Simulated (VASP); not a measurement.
# TiMo17S35 (a cell with a defect) in VASP: further runs

Runs on TiMo17S35 (a cell with a defect). Level: PBE. Tasks: single point.

Program: VASP 6.6.1. These are calculated values, not measurements. Logs are shortened: lines on timing, memory, paths and dates and some standing lists are left out, and cuts for length are marked.

## 1. The cell of the first run

The cell holds a defect, 53 atoms: a = 9.367 Å, b = 9.367 Å, c = 12.083 Å, α = 90.00°, β = 90.00°, γ = 120.00°.

## 2. Single point, PBE

Input file INCAR:

```
SYSTEM = TiMo17S35
  PREC = Accurate
  ENCUT = 400
  EDIFF = 1E-6
  ISMEAR = -1
  SIGMA = 0.01
  LREAL = Auto
  LASPH = .True.
  NELM = 120
  ALGO = Normal
  ISIF = 2
  LWAVE = .False.
  LCHARG = .False.
  GGA = PE
  NBANDS = 262
  GGA_COMPAT = .False.
```

Input file KPOINTS:

```
Automatic mesh
0
Gamma
  1 1 1
  0 0 0
```

Input file POSCAR:

```
TiMo17S35
1.0
    9.3669868000      0.0000000800      0.0000000000
   -4.6834934700      8.1120484800      0.0000000000
    0.0000000000      0.0000000000     12.0827026900
Mo S Ti
17 35 1
Direct
    0.2217591764      0.1110895706      0.2505871474
    0.0984591083      0.1990219852      0.7475162000
    0.2220075061      0.4441817614      0.2507889235
    0.0983731913      0.5659534707      0.7475743823
    0.2217646073      0.7770232140      0.2505883061
    0.1143506188      0.8903731294      0.7485975805
    0.5551682195      0.1107471137      0.2500116967
    0.4396113035      0.2222982233      0.7506825445
    0.5546947842      0.4441297367      0.2504985083
    0.5547029902      0.7768988279      0.2504956944
    0.4396228598      0.8836569434      0.7506837032
    0.8889957779      0.1110695937      0.2505792022
    0.7874263826      0.2269044547      0.7502625226
    0.8889955470      0.4442633618      0.2505811057
    0.7757545221      0.5489550449      0.7485688618
    0.8882790360      0.7773122836      0.2508388295
    0.7758006699      0.8931046154      0.7485791244
    0.2235863374      0.1085348521      0.6169399505
    0.1112898079      0.2228486424      0.3804887961
    0.2210545431      0.1079758072      0.8813135002
    0.1113441979      0.2230398395      0.1210109226
    0.1112887757      0.5547977188      0.3804930998
    0.2291137370      0.4478360787      0.8213003543
    0.1113437106      0.5546639671      0.1210129089
    0.2236631297      0.7815436505      0.6169054384
    0.1107356714      0.8885496689      0.3796543801
    0.2211704326      0.7796837011      0.8813690342
    0.1106030664      0.8884849504      0.1218388831
    0.5569457597      0.1116136026      0.6250474909
    0.4442486123      0.2218083347      0.3795523334
    0.5571468646      0.1117183850      0.8770129723
    0.4437165570      0.2219234721      0.1213686240
    0.5554776159      0.4412344138      0.6175570310
    0.4432486671      0.5547904423      0.3805591446
    0.5591240705      0.4438158825      0.8824237651
    0.4429790326      0.5546547183      0.1209399948
    0.5554897594      0.7805287371      0.6175855015
    0.4442609997      0.8887653941      0.3795512575
    0.5591675466      0.7816097217      0.8824050607
    0.4437255344      0.8881204276      0.1213712724
    0.8869010349      0.1105015498      0.6157566888
    0.7771521221      0.2217386819      0.3793186936
    0.8890578006      0.1088622598      0.8819823903
    0.7780352397      0.2221819732      0.1213783073
    0.8869063621      0.4427479616      0.6157361636
    0.7770229834      0.5548392553      0.3796850024
    0.8889840509      0.4464854886      0.8820543113
    0.7773503350      0.5552469205      0.1217849216
    0.8867397150      0.7765045962      0.6220234986
    0.7770259034      0.8885255008      0.3796890578
    0.8875402102      0.7768810732      0.8758544567
    0.7773600559      0.8884482083      0.1217721761
    0.4790410134      0.5726517751      0.7498948896
```

Potentials or basis: VASP PAW PBE potentials, release 64 (Mo_sv, S, Ti_sv).

The run is started by

```bash
> cat potpaw_PBE.64/Mo_sv/POTCAR potpaw_PBE.64/S/POTCAR potpaw_PBE.64/Ti_sv/POTCAR > POTCAR
> mpirun -np 1 vasp_gam > vasp.out
```

OUTCAR:

```text
SYSTEM = TiMo17S35
   PREC = Accurate
   ENCUT = 400
   EDIFF = 1E-6
   ISMEAR = -1
   LREAL = Auto
   LASPH = .True.
   NELM = 120
   ISIF = 2
   GGA = PE

 ion  position               nearest neighbor table
   1  0.222  0.111  0.251-  32 2.38  28 2.38  30 2.38  26 2.39  21 2.39  19 2.39  12 3.12   3 3.12
                             9 3.12   7 3.12  16 3.13   5 3.13
   2  0.098  0.199  0.748-  23 2.21  41 2.35  43 2.35  18 2.36  20 2.37  17 2.95   6 2.97  13 3.05
                             8 3.09   4 3.44
   3  0.222  0.444  0.251-  36 2.38  21 2.38  24 2.38  34 2.38  19 2.38  22 2.38  10 3.12   9 3.12
                             5 3.12   1 3.12  14 3.12  12 3.12
   4  0.098  0.566  0.748-  23 2.21  45 2.35  47 2.35  25 2.36  27 2.38  15 2.95   6 2.97  13 3.05
                            11 3.09   2 3.44
   5  0.222  0.777  0.251-  40 2.38  28 2.38  38 2.38  26 2.39  24 2.39  22 2.39  14 3.12   3 3.12
                            10 3.12   7 3.12  16 3.13   1 3.13
   6  0.114  0.890  0.749-  18 2.38  25 2.38  27 2.38  20 2.38  49 2.40  51 2.40   4 2.97   2 2.97
                             8 3.08  11 3.08  17 3.18  15 3.18
   7  0.555  0.111  0.250-  40 2.38  32 2.38  42 2.38  44 2.38  38 2.39  30 2.39   5 3.12   1 3.12
                            10 3.12   9 3.13  12 3.13  14 3.13
   8  0.440  0.222  0.751-  20 2.37  18 2.38  29 2.39  33 2.40  31 2.40  35 2.40   6 3.08   2 3.09
                            15 3.11  53 3.11  11 3.17  13 3.24
   9  0.555  0.444  0.250-  48 2.38  32 2.38  30 2.38  46 2.39  36 2.39  34 2.39   3 3.12  10 3.12
                             1 3.12  16 3.12   7 3.13  14 3.13
  10  0.555  0.777  0.250-  52 2.38  40 2.38  38 2.38  50 2.39  36 2.39  34 2.39   3 3.12   9 3.12
                             5 3.12  16 3.12   7 3.12  12 3.13
  11  0.440  0.884  0.751-  27 2.37  25 2.38  29 2.39  37 2.40  31 2.40  39 2.40   6 3.08   4 3.09
                            17 3.11  53 3.11   8 3.17  13 3.24
  12  0.889  0.111  0.251-  42 2.38  44 2.38  52 2.38  50 2.39  21 2.39  19 2.39   1 3.12   3 3.12
                            14 3.12  16 3.12   7 3.13  10 3.13
  13  0.787  0.227  0.750-  45 2.39  41 2.39  43 2.39  47 2.39  29 2.41  31 2.42   2 3.05   4 3.05
[... 42 lines left out ...]
  51  0.888  0.777  0.876-   6 2.40  15 2.41  17 2.41
  52  0.777  0.888  0.122-  16 2.38  10 2.38  12 2.38
  53  0.479  0.573  0.750-  23 2.20  37 2.34  33 2.34  35 2.34  39 2.34  15 2.90  17 2.90   8 3.11
                            11 3.11

  LATTYP: Found a hexagonal cell.
 ALAT       =     9.3669868000
 C/A-ratio  =     1.2899241718

  Lattice vectors:

 A1 = (   9.3669868000,   0.0000000800,   0.0000000000)
 A2 = (  -4.6834934700,   8.1120484800,   0.0000000000)
 A3 = (   0.0000000000,   0.0000000000,  12.0827026900)

Analysis of symmetry for initial positions (statically):
=====================================================================
 Subroutine PRICEL returns:
 Original cell was already a primitive cell.

 Routine SETGRP: Setting up the symmetry group for a
 hexagonal supercell.

 Subroutine GETGRP returns: Found  1 space group operations
 (whereof  1 operations were pure point group operations)
 out of a pool of 24 trial point group operations.

The static configuration has the point symmetry C_1 .

Analysis of symmetry for dynamics (positions and initial velocities):
=====================================================================
 Subroutine PRICEL returns:
 Original cell was already a primitive cell.

 Routine SETGRP: Setting up the symmetry group for a
 hexagonal supercell.

 Subroutine GETGRP returns: Found  1 space group operations
 (whereof  1 operations were pure point group operations)
 out of a pool of 24 trial point group operations.

The dynamic configuration has the point symmetry C_1 .

 Subroutine INISYM returns: Found  1 space group operations
 (whereof  1 operations are pure point group operations),
 and found     1 'primitive' translations

----------------------------------------------------------------------------------------

[... 42 lines left out ...]
   TEBEG  =    0.0;   TEEND  =   0.0 temperature during run
   PSTRESS=    0.0 pullay stress
   NELECT =     460.0000    total number of electrons
   NUPDOWN=      -1.0000    fix difference up-down
   EMIN   =  10.00;   EMAX   =-10.00  energy-range for DOS
   EFERMI =   0.00;   METHOD = LEGACY
   ISMEAR =    -1;   SIGMA  =   0.01  broadening in eV -4-tet -1-fermi 0-gaus
   EFERMI_NEDOS =   21; number of points for ismear=-14 and -15
   IALGO  =     38    algorithm
   IMIX   =      4    mixing-type and parameters
     AMIX     =   0.40;   BMIX     =  1.00
     AMIX_MAG =   1.60;   BMIX_MAG =  1.00
  volume/ion in A,a.u.               =      17.32       116.90
  Fermi-wavevector in a.u.,A,eV,Ry     =   1.300257  2.457130 23.002945  1.690669
  Thomas-Fermi vector in A             =   2.431468
   LORBIT       =      0    0 simple, 1 ext, 2 COOP (PROOUT), +10 PAW based schemes
   GGA     = PE    functional components
   LHFCALC =     F    Hartree Fock is set to
   AEXX    =    0.0000 exact exchange contribution
   IVDW    =     0    specifies the selected vdW correction
   LEPSILON=     F    determine dielectric tensor
   LRPA    =     F    only Hartree local field effects (RPA)
 non-spin polarized calculation
  energy-cutoff  :      400.00
  volume of cell :      918.11
 maximum number of plane-waves:      8324
 NGX is ok and might be reduce to    64
   NGX = 31   NGY = 31   NGZ = 39

 number of electron     460.0000029 magnetization

 Free energy of the ion-electron system (eV)
  ---------------------------------------------------
  ext. energy  EPLUGINS =         0.00000000
  ---------------------------------------------------
  free energy    TOTEN  =      -380.83912572 eV

  energy without entropy =     -380.83912572  energy(sigma->0) =     -380.83912572

 E-fermi :   8.0790     XC(G=0): -10.9496

 val. band max:        7.8362571836   @ k =   0.0000   0.0000   0.0000
 cond. band min:       8.3149744746   @ k =   0.0000   0.0000   0.0000
 fundamental gap:      0.4787172910
 Fermi energy:         8.0790325235

 k-point     1 :       0.0000    0.0000    0.0000
  band No.  band energies     occupation
      1     -53.5386      2.00000
      2     -53.5118      2.00000
      3     -53.5026      2.00000
      4     -53.5020      2.00000
      5     -53.4978      2.00000
      6     -53.4974      2.00000
[... 234 lines left out ...]
    241       9.3895      0.00000
    242       9.3905      0.00000
 [bands above 242 left out]

------------------------ aborting loop because EDIFF is reached ----------------------------------------

  FORCE on cell =-STRESS in cart. coord.  units (eV):
  Direction    XX          YY          ZZ          XY          YZ          ZX
  --------------------------------------------------------------------------------------
  -------------------------------------------------------------------------------------
  Total       52.1256279     53.1092730     31.3899967     -0.8858791      0.2019838      0.3403775
  in kB       90.9635383     92.6800804     54.7781443     -1.5459323      0.3524785      0.5939869
  external PRESSURE =      79.4739210 kB  Pullay stress =       0.0000000 kB

 VOLUME and BASIS-vectors are now :
 -----------------------------------------------------------------------------
  energy-cutoff  :      400.00
  volume of cell :      918.11
      direct lattice vectors                 reciprocal lattice vectors
     9.366986800  0.000000080  0.000000000     0.106757917  0.061636713  0.000000000
    -4.683493470  8.112048480  0.000000000    -0.000000001  0.123273424  0.000000000
     0.000000000  0.000000000 12.082702690     0.000000000  0.000000000  0.082762940

 POSITION                                       TOTAL-FORCE (eV/Angst)
 -----------------------------------------------------------------------------------
      1.55693      0.90116      3.02777        -0.003053      0.002734     -0.020459
     -0.00985      1.61448      9.03202        -0.033566      0.335704     -0.088184
     -0.00078      3.60322      3.03021         0.000429     -0.000269     -0.014566
     -1.72918      4.59104      9.03272         0.283540     -0.197957     -0.091213
     -1.56192      6.30325      3.02778         0.000089     -0.003649     -0.019887
     -3.09894      7.22275      9.04508        -0.038548     -0.019977     -0.074619
[... 45 lines left out ...]
      3.12048      7.20713      1.47134         0.003343     -0.000616     -0.004993
      1.80516      4.64538      9.06076        -0.239553     -0.135898     -0.054302
 -----------------------------------------------------------------------------------
    total drift:                                0.002146      0.001918      0.000635

  FREE ENERGIE OF THE ION-ELECTRON SYSTEM (eV)
  ---------------------------------------------------
  free  energy   TOTEN  =      -380.8391257231 eV

  energy  without entropy=     -380.8391257230  energy(sigma->0) =     -380.83912572
```

Run time: 9 min. Hardware: 1 thread of Intel Xeon 8259CL, shared host; peak memory 0.71 GiB.

Results:

```
Free energy   : -380.8391 eV
Pressure      : 7.9 GPa
Largest force : 1.839 eV/Å
```

Forces on the atoms (eV/Å):
```
Mo  -0.003  0.003 -0.020
Mo  -0.034  0.336 -0.088
Mo   0.000  0.000 -0.015
Mo   0.284 -0.198 -0.091
Mo   0.000 -0.004 -0.020
Mo  -0.039 -0.020 -0.075
Mo  -0.003 -0.002 -0.035
Mo   0.020 -0.010 -0.014
Mo  -0.004  0.002 -0.022
Mo   0.000 -0.005 -0.022
Mo   0.005  0.020 -0.013
Mo   0.005  0.004 -0.020
Mo  -0.035 -0.024 -0.030
Mo   0.005  0.002 -0.020
Mo  -0.001  0.033 -0.068
Mo   0.000  0.001 -0.013
Mo   0.027 -0.016 -0.071
S   -0.017  0.002  0.007
S    0.000  0.009 -0.019
S   -0.062 -0.009 -0.124
S   -0.001  0.011 -0.012
S    0.009 -0.005 -0.019
S    0.012  0.006  1.838
S    0.010 -0.007 -0.013
S   -0.009 -0.021  0.014
S    0.003  0.001 -0.029
S   -0.041 -0.058 -0.127
S    0.001  0.000 -0.005
S   -0.014 -0.004 -0.026
S    0.003  0.001 -0.034
S   -0.011 -0.002  0.010
S   -0.009  0.003 -0.013
S   -0.012 -0.001  0.011
S   -0.005 -0.003 -0.019
S    0.034  0.055 -0.086
S   -0.008 -0.005 -0.012
S   -0.006 -0.008  0.009
S    0.002  0.003 -0.034
S    0.063  0.003 -0.084
S   -0.002 -0.009 -0.013
S   -0.005  0.004  0.000
S   -0.006 -0.003 -0.039
S    0.057 -0.030 -0.129
S    0.008  0.005 -0.015
S    0.001 -0.006  0.002
S   -0.002 -0.004 -0.029
S    0.003  0.068 -0.135
S    0.001  0.003 -0.006
S    0.005  0.004 -0.092
S   -0.005  0.001 -0.030
S    0.011  0.011 -0.049
S    0.003 -0.001 -0.005
Ti  -0.240 -0.136 -0.054
```

Levels at points of the mesh, in eV from the Fermi level:
```tsv
k point	band 226	band 227	band 228	band 229	band 230	band 231	band 232	band 233	band 234	band 235
(0.00, 0.00, 0.00)	-0.91	-0.90	-0.68	-0.53	-0.24	0.24	0.31	0.92	0.98	0.98
```

Caveat: the k points lie up to 0.77 Å⁻¹ apart.

## 3. Single point, PBE

Input file INCAR:

```
SYSTEM = TiMo17S35
PREC = Accurate ; ENCUT = 400
EDIFF = 1E-6 ; ISMEAR = -1
SIGMA = 0.01 ; LREAL = Auto
LASPH = .True. ; NELM = 120
ALGO = Normal ; ISIF = 2
LWAVE = .False. ; LCHARG = .True.
GGA = PE ; LELF = .True.
LVHAR = .True. ; NBANDS = 262
GGA_COMPAT = .False.
```

Input file KPOINTS:

```
regular mesh
0
Gamma
  1 1 1
  0 0 0
```

Input file POSCAR:

```
TiMo17S35
1.0
    9.3669868000      0.0000000800      0.0000000000
   -4.6834934700      8.1120484800      0.0000000000
    0.0000000000      0.0000000000     12.0827026900
Mo S Ti
17 35 1
Direct
    0.2217528003      0.1110358234      0.2497896437
    0.0984355548      0.1989524589      0.7527322515
    0.2219971735      0.4441326986      0.2495929990
    0.0983724733      0.5658550986      0.7527721432
    0.2217594035      0.7769750141      0.2497908852
    0.1143600385      0.8903185193      0.7517688909
    0.5551660984      0.1106963251      0.2503694809
    0.4396064212      0.2222532285      0.7495919773
    0.5546901988      0.4440772222      0.2498777862
    0.5546987407      0.7768553123      0.2498786966
    0.4396441797      0.8836269880      0.7495769972
    0.8889823195      0.1110176956      0.2497908024
    0.7874418418      0.2268706778      0.7500283035
    0.8889840179      0.4442099844      0.2497858366
    0.7757586307      0.5489175698      0.7518644821
    0.8882680660      0.7772608786      0.2495220711
    0.7757989773      0.8930689894      0.7518551299
    0.2210108736      0.1078498217      0.6189815468
    0.1113145999      0.2229693271      0.3793549438
    0.2236355101      0.1085413856      0.8833641176
    0.1112815677      0.2228061131      0.1198865053
    0.1113102885      0.5546120690      0.3793604889
    0.2290773576      0.4478260936      0.6790299497
    0.1112894359      0.5547509981      0.1198828637
    0.2210999314      0.7795508123      0.6189530763
    0.1105700984      0.8884175198      0.3785328595
    0.2237727715      0.7815141882      0.8833526963
    0.1107417883      0.8885023319      0.1207282044
    0.5572069343      0.1117234392      0.6232357274
    0.4437211749      0.2218752722      0.3790036979
    0.5569432755      0.1115693475      0.8752282723
    0.4442563138      0.2217487936      0.1208280165
    0.5591665025      0.4439265821      0.6179815221
    0.4429925525      0.5546174897      0.3794267820
    0.5554057669      0.4410766238      0.8828100197
    0.4432402408      0.5547443381      0.1198173155
    0.5591987689      0.7814646289      0.6180001438
    0.4437306333      0.8880738302      0.3790075877
    0.5554365117      0.7805840869      0.8827992605
    0.4442669663      0.8887333430      0.1208254508
    0.8889236934      0.1086771031      0.6183372373
    0.7780352396      0.2221373482      0.3789977390
    0.8869751331      0.1106012780      0.8845347994
    0.7771278554      0.2216728539      0.1210499039
    0.8889375597      0.4465349212      0.6183557762
    0.7773538305      0.5552058705      0.3785936903
    0.8869581221      0.4426225925      0.8846142518
    0.7770006417      0.5547710851      0.1206941888
    0.8874320330      0.7768184503      0.6246623950
    0.7773555277      0.8883949542      0.3786016355
    0.8867858485      0.7764538075      0.8785411073
    0.7770055436      0.8884869162      0.1206827675
    0.4789410704      0.5725710310      0.7506188998
```

Potentials or basis: VASP PAW PBE potentials, release 64 (Mo_sv, S, Ti_sv).

The run is started by

```bash
> cat potpaw_PBE.64/Mo_sv/POTCAR potpaw_PBE.64/S/POTCAR potpaw_PBE.64/Ti_sv/POTCAR > POTCAR
> mpirun -np 1 vasp_gam > vasp.out
```

Run time: 10 min. Hardware: 1 thread of Intel Xeon 8259CL, shared host; peak memory 0.71 GiB.

The run converged. Its results:

| Item | Value |
| --- | --- |
| Free energy | -380.8406 eV |
| Pressure | 8.0 GPa |
| Largest force | 1.844 eV/Å |

Forces on the atoms (eV/Å):
```
Mo  -0.003  0.003  0.020
Mo  -0.032  0.337  0.092
Mo   0.000  0.000  0.014
Mo   0.274 -0.189  0.095
Mo   0.001 -0.004  0.020
Mo  -0.044 -0.022  0.080
Mo  -0.003 -0.002  0.035
Mo   0.021 -0.010  0.015
Mo  -0.004  0.002  0.022
Mo   0.000 -0.005  0.022
Mo   0.005  0.022  0.014
Mo   0.004  0.004  0.020
Mo  -0.039 -0.026  0.031
Mo   0.005  0.001  0.020
Mo  -0.008  0.037  0.079
Mo   0.000  0.001  0.015
Mo   0.028 -0.023  0.079
S   -0.061 -0.008  0.125
S    0.000  0.012  0.014
S   -0.020  0.001 -0.010
S    0.001  0.009  0.020
S    0.012 -0.007  0.013
S    0.030  0.000 -1.844
S    0.008 -0.005  0.019
S   -0.042 -0.054  0.128
S    0.001  0.001  0.005
S   -0.014 -0.021 -0.005
S    0.003  0.002  0.026
S   -0.014 -0.005 -0.006
S   -0.011  0.003  0.014
S   -0.014 -0.003  0.025
S    0.002  0.001  0.034
S    0.033  0.051  0.088
S   -0.010 -0.006  0.014
S   -0.009  0.000 -0.006
S   -0.005 -0.003  0.020
S    0.061  0.004  0.085
S   -0.003 -0.010  0.014
S   -0.002 -0.009 -0.007
S    0.001  0.002  0.035
S    0.061 -0.026  0.129
S    0.008  0.005  0.015
S   -0.003  0.000  0.008
S   -0.006 -0.002  0.039
S    0.007  0.065  0.125
S    0.001  0.003  0.004
S   -0.003 -0.004  0.002
S   -0.001 -0.004  0.027
S    0.017  0.010  0.038
S    0.003 -0.001  0.003
S    0.004  0.008  0.069
S   -0.003  0.000  0.028
Ti  -0.241 -0.136  0.043
```

Stress tensor (GPa, compression positive):
```
 9.10 -0.16 -0.07
-0.16  9.27 -0.03
-0.07 -0.03  5.48
```

Levels at points of the mesh, in eV from the Fermi level:
```csv
k point,band 228,band 229,band 230,band 231,band 232,band 233
"(0.00, 0.00, 0.00)",-0.67,-0.53,-0.24,0.24,0.32,0.93
```

Caveat: the k points lie up to 0.77 Å⁻¹ apart.
